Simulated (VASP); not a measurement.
Write the native input for VASP 6.6.1 that does the following.

* Task: single point
* Functional: PBE
* Potentials or basis: VASP PAW PBE potentials, release 64 (Ge_d, Pt)
* Cutoff: 500 eV
* k mesh: 4 × 4 × 4
* Occupations: gaussian, width 0.2 eV
* Spin: no spin polarisation
* Dipole correction: no
* Further INCAR settings: ALGO = Normal; EDIFF = 1e-06; NBANDS = 49

The structure of Ge5Pt lies in POSCAR:

```
Ge5Pt
1.0
    0.0000000000      3.8826337337      3.8826337337
    3.8826337337      0.0000000000      3.8826337337
    3.8826337337      3.8826337337      0.0000000000
Ge Pt
5 1
Direct
    0.1254048133      0.6248650622      0.6248650622
    0.6248650622      0.6248650622      0.6248650622
    0.6248650622      0.1254048133      0.6248650622
    0.6248650622      0.6248650622      0.1254048133
    0.2500000000      0.2500000000      0.2500000000
    0.0000000000      0.0000000000      0.0000000000
```

The cell was generated, and may not be a known phase.

One way to write it, as run:

INCAR

```
  PREC = Accurate
  ENCUT = 500
  EDIFF = 1E-6
  ISMEAR = 0
  SIGMA = 0.2
  LREAL = F
  LASPH = T
  NELM = 120
  ALGO = Normal
  ISIF = 2
  LWAVE = F
  LCHARG = F
  GGA = PE
  NBANDS = 49
  GGA_COMPAT = F
```

KPOINTS

```
regular mesh
0
Gamma
  4 4 4
```

Potentials or basis: VASP PAW PBE potentials, release 64 (Ge_d, Pt).

Run with:

```bash
$ cat potpaw_PBE.64/Ge_d/POTCAR potpaw_PBE.64/Pt/POTCAR > POTCAR
$ mpirun -np 1 vasp_std > vasp.out
```

Results of the run:

```
Pressure               : -0.6 GPa
Band gap on the k mesh : zero (bands 40 and 41 overlap by 0.89 eV)
```

Caveat: spin-orbit coupling is left out, which moves the levels of the heavy elements.

Wall time 60 s on 1 thread of Intel Xeon 8481C, on a shared host, peak memory 0.25 GiB.
